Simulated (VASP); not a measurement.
# KRh (C2/m) in VASP: single point with PBE

Aim: the single point of KRh with PBE.

Everything below comes from runs of VASP 6.6.1. Logs are shortened: lines on timing, memory, paths and dates and some standing lists are left out, and cuts for length are marked.

**1. The cell of the first run**

The structure is monoclinic, space group C2/m (No. 12). The conventional cell has a = 5.034 Å, b = 2.928 Å, c = 5.691 Å, α = 90.00°, β = 105.77°, γ = 90.00°. Within 3.8 Å of K (site symmetry 2/m) lie 6 K at 2.91 to 2.93 Å and 6 Rh at 3.20 to 3.25 Å. Within 3.8 Å of Rh (site symmetry 2/m) lie 6 Rh at 2.91 to 2.93 Å and 6 K at 3.20 to 3.25 Å.

The cell was generated, and may not be a known phase.

**2. Single point, PBE, collinear spin, ferromagnetic start**

INCAR reads:

```
PREC     = Accurate       # precision mode
ENCUT    = 500            # plane-wave cutoff, eV
EDIFF    = 1E-6           # SCF threshold, eV
ISMEAR   = 0              # smearing method
SIGMA    = 0.1            # smearing width, eV
LREAL    = False          # projectors in reciprocal space
LASPH    = True           # aspherical terms in the spheres
NELM     = 200            # most SCF steps
ALGO     = Normal         # electronic algorithm
ISIF     = 2              # what is computed and relaxed
LWAVE    = False          # write WAVECAR
LCHARG   = False          # write CHGCAR
ISPIN    = 2              # spin polarisation
MAGMOM   = 0 1            # initial moments
LORBIT   = 11             # projections on sites
LMAXMIX  = 4              # l up to which the mixer works
GGA      = PE             # functional
NBANDS   = 23             # bands
GGA_COMPAT= False
```

KPOINTS reads:

```
Automatic mesh
0
Gamma
  6 6 4
```

POSCAR reads:

```
KRh
1.0
    2.5167904966     -1.4642044936      0.0000000000
    2.5167904966      1.4642044936      0.0000000000
   -1.5471817224      0.0000000000      5.4768364651
K Rh
1 1
Direct
    0.5000000000      0.5000000000      0.0000000000
    0.0000000000      0.0000000000      0.5000000000
```

Potentials or basis: VASP PAW PBE potentials, release 64 (K_sv, Rh_pv).

The run is started by

```bash
$ cat potpaw_PBE.64/K_sv/POTCAR potpaw_PBE.64/Rh_pv/POTCAR > POTCAR
$ mpirun -np 1 vasp_std > vasp.out
```

OUTCAR:

```text
PREC = Accurate
   ENCUT = 500
   EDIFF = 1E-6
   ISMEAR = 0
   LREAL = False
   LASPH = True
   NELM = 200
   ISIF = 2
   ISPIN = 2
   LORBIT = 11
   GGA = PE

 ion  position               nearest neighbor table
   1  0.500  0.500  0.000-   2 3.20   2 3.20   2 3.20   2 3.20   2 3.25   2 3.25
   2  0.000  0.000  0.500-   1 3.20   1 3.20   1 3.20   1 3.20   1 3.25   1 3.25

  LATTYP: Found a base centered monoclinic cell.
 ALAT       =     5.0335809932
 B/A-ratio  =     0.5817744844
 C/A-ratio  =     1.1306420174
 COS(beta)  =    -0.2718561388

  Lattice vectors:

 A1 = (   2.5167904966,  -1.4642044936,   0.0000000000)
 A2 = (   2.5167904966,   1.4642044936,   0.0000000000)
 A3 = (  -1.5471817224,   0.0000000000,   5.4768364651)

Analysis of symmetry for initial positions (statically):
=====================================================================
 Subroutine PRICEL returns:
 Original cell was already a primitive cell.

 Routine SETGRP: Setting up the symmetry group for a
 base centered monoclinic supercell.

 Subroutine GETGRP returns: Found  4 space group operations
 (whereof  4 operations were pure point group operations)
 out of a pool of  4 trial point group operations.

The static configuration has the point symmetry C_2h.

Analysis of symmetry for dynamics (positions and initial velocities):
=====================================================================
 Subroutine PRICEL returns:
 Original cell was already a primitive cell.

 Routine SETGRP: Setting up the symmetry group for a
 base centered monoclinic supercell.

 Subroutine GETGRP returns: Found  4 space group operations
 (whereof  4 operations were pure point group operations)
 out of a pool of  4 trial point group operations.

The dynamic configuration has the point symmetry C_2h.

Analysis of structural, dynamic, and magnetic symmetry:
=====================================================================
 Subroutine PRICEL returns:
 Original cell was already a primitive cell.

 Routine SETGRP: Setting up the symmetry group for a
 base centered monoclinic supercell.

 Subroutine GETGRP returns: Found  4 space group operations
 (whereof  4 operations were pure point group operations)
 out of a pool of  4 trial point group operations.

The overall configuration has the point symmetry C_2h.

 Subroutine INISYM returns: Found  4 space group operations
 (whereof  4 operations are pure point group operations),
 and found     1 'primitive' translations

----------------------------------------------------------------------------------------

                                     Primitive cell
[... 110 lines left out ...]
     AMIX     =   0.40;   BMIX     =  1.00
     AMIX_MAG =   1.60;   BMIX_MAG =  1.00
  volume/ion in A,a.u.               =      20.18       136.20
  Fermi-wavevector in a.u.,A,eV,Ry     =   1.376604  2.601405 25.783568  1.895039
  Thomas-Fermi vector in A             =   2.501834
   LORBIT       =     11    0 simple, 1 ext, 2 COOP (PROOUT), +10 PAW based schemes
   GGA     = PE    functional components
   LHFCALC =     F    Hartree Fock is set to
   AEXX    =    0.0000 exact exchange contribution
   IVDW    =     0    specifies the selected vdW correction
   LEPSILON=     F    determine dielectric tensor
   LRPA    =     F    only Hartree local field effects (RPA)
 spin polarized calculation
 Gauss-broadening in eV      SIGMA  =   0.10
  energy-cutoff  :      500.00
  volume of cell :       40.37
 maximum number of plane-waves:      1037
 NGX is ok and might be reduce to    24

 number of electron      24.0000003 magnetization       0.2076994

 Free energy of the ion-electron system (eV)
  ---------------------------------------------------
  ext. energy  EPLUGINS =         0.00000000
  ---------------------------------------------------
  free energy    TOTEN  =        -6.65190550 eV

  energy without entropy =       -6.64514715  energy(sigma->0) =       -6.64852633

 E-fermi :   5.1834     XC(G=0): -10.7497

 val. band max:        5.1731849833   @ k =   0.0000   0.0000   0.2500
 cond. band min:       5.1881627986   @ k =   0.0000   0.0000   0.5000
 fundamental gap:      0.0149778154
 Fermi energy:         5.1833800943

 spin component 1

 k-point     1 :       0.0000    0.0000    0.0000
  band No.  band energies     occupation
      1     -40.3677      1.00000
      2     -40.3644      1.00000
      3     -40.0488      1.00000
      4     -27.0399      1.00000
      5     -10.2256      1.00000
      6      -9.1361      1.00000
[... 613 lines left out ...]
     22      19.5970      0.00000
     23      21.8110      0.00000

 [... further k-points ...]

 spin component 2

 k-point     1 :       0.0000    0.0000    0.0000
  band No.  band energies     occupation
      1     -40.2120      1.00000
      2     -40.2081      1.00000
      3     -39.8323      1.00000
      4     -27.0446      1.00000
      5     -10.2336      1.00000
      6      -9.1401      1.00000
[... 613 lines left out ...]
     22      19.6171      0.00000
     23      21.8003      0.00000

 [... further k-points ...]
[... 5 lines left out ...]
  --------------------------------------------------------------------------------------
  -------------------------------------------------------------------------------------
  Total        0.1104348      0.0806606      0.1078550      0.0000000      0.0000000     -0.0224187
  in kB        4.3833664      3.2015726      4.2809717      0.0000000      0.0000000     -0.8898409
  external PRESSURE =       3.9553036 kB  Pullay stress =       0.0000000 kB

 VOLUME and BASIS-vectors are now :
 -----------------------------------------------------------------------------
  energy-cutoff  :      500.00
  volume of cell :       40.37
      direct lattice vectors                 reciprocal lattice vectors
     2.516790497 -1.464204494  0.000000000     0.198665722 -0.341482356  0.056122175
     2.516790497  1.464204494  0.000000000     0.198665722  0.341482356  0.056122175
    -1.547181722  0.000000000  5.476836465     0.000000000  0.000000000  0.182587157

 POSITION                                       TOTAL-FORCE (eV/Angst)
 -----------------------------------------------------------------------------------
      2.51679      0.00000      0.00000         0.000000     -0.000000      0.000000
     -0.77359      0.00000      2.73842        -0.000000      0.000000      0.000000
 -----------------------------------------------------------------------------------
    total drift:                               -0.000000     -0.000000      0.000000

  FREE ENERGIE OF THE ION-ELECTRON SYSTEM (eV)
  ---------------------------------------------------
  free  energy   TOTEN  =        -6.6519055015 eV

  energy  without entropy=       -6.6451471545  energy(sigma->0) =       -6.64852633

 total charge

# of ion       s       p       d       tot
------------------------------------------
    1        1.988   5.585   0.099   7.671
    2        0.384   6.122   7.092  13.598
--------------------------------------------------
tot          2.372  11.707   7.191  21.270

 magnetization (x)

# of ion       s       p       d       tot
------------------------------------------
    1       -0.001  -0.001  -0.002  -0.005
    2       -0.000  -0.002   0.229   0.227
--------------------------------------------------
tot         -0.001  -0.003   0.227   0.222
```

stdout:

```text
POSCAR found type information on POSCAR K Rh
 POSCAR found :  2 types and       2 ions
 scaLAPACK will be used
 LDA part: xc-table for (Slater+PW92), standard interpolation
 POSCAR, INCAR and KPOINTS ok, starting setup
 FFT: planning ... GRIDC
 FFT: planning ... GRID_SOFT
 FFT: planning ... GRID
 WAVECAR not read
 entering main loop
```

Run time: 1.8 min. Hardware: 1 thread of Intel Xeon 8259CL, shared host; peak memory 0.22 GiB.

Results:

| Item | Value |
| --- | --- |
| Free energy | -6.6519 eV |
| Pressure | 0.4 GPa |
| Net moment | 0.21 μB per cell |
| Site moments | K -0.01; Rh +0.23 μB |
| Valence electrons inside the program's atomic spheres | K 7.67; Rh 13.60 |

Levels at points of the mesh, in eV from the Fermi level:
Spin up:
| k point | band 9 | band 10 | band 11 | band 12 | band 13 | band 14 | band 15 | band 16 |
| --- | --- | --- | --- | --- | --- | --- | --- | --- |
| (0.00, 0.00, 0.00) | -2.26 | -1.55 | -1.47 | -0.05 | -0.02 | 2.13 | 2.34 | 6.07 |
| (0.50, 0.00, 0.00) | -2.22 | -0.70 | -0.42 | 0.77 | 0.88 | 1.60 | 3.22 | 5.55 |
| (0.50, 0.50, 0.00) | -2.64 | -1.39 | -0.53 | 0.79 | 2.16 | 2.48 | 3.49 | 6.10 |
| (0.00, 0.00, 0.50) | -1.54 | -1.45 | -1.33 | -0.78 | -0.01 | 0.00 | 3.08 | 5.98 |
| (0.50, 0.00, 0.50) | -2.62 | -1.43 | -0.49 | 0.77 | 2.17 | 2.49 | 3.43 | 5.84 |
| (0.50, 0.50, 0.50) | -2.24 | -0.67 | -0.45 | 0.79 | 0.84 | 1.56 | 3.48 | 5.71 |
Spin down:
```tsv
k point	band 9	band 10	band 11	band 12	band 13	band 14	band 15	band 16
(0.00, 0.00, 0.00)	-2.21	-1.44	-1.36	0.20	0.22	2.13	2.35	6.07
(0.50, 0.00, 0.00)	-2.03	-0.62	-0.18	0.87	0.90	1.59	3.21	5.60
(0.50, 0.50, 0.00)	-2.48	-1.32	-0.30	0.92	2.16	2.46	3.53	6.10
(0.00, 0.00, 0.50)	-1.43	-1.35	-1.26	-0.80	0.24	0.26	3.08	5.97
(0.50, 0.00, 0.50)	-2.45	-1.37	-0.26	0.90	2.17	2.48	3.47	5.83
(0.50, 0.50, 0.50)	-2.05	-0.59	-0.21	0.82	0.92	1.55	3.47	5.76
```

Caveat: the k points lie up to 0.42 Å⁻¹ apart; a moment this small can come from the mesh or the smearing.
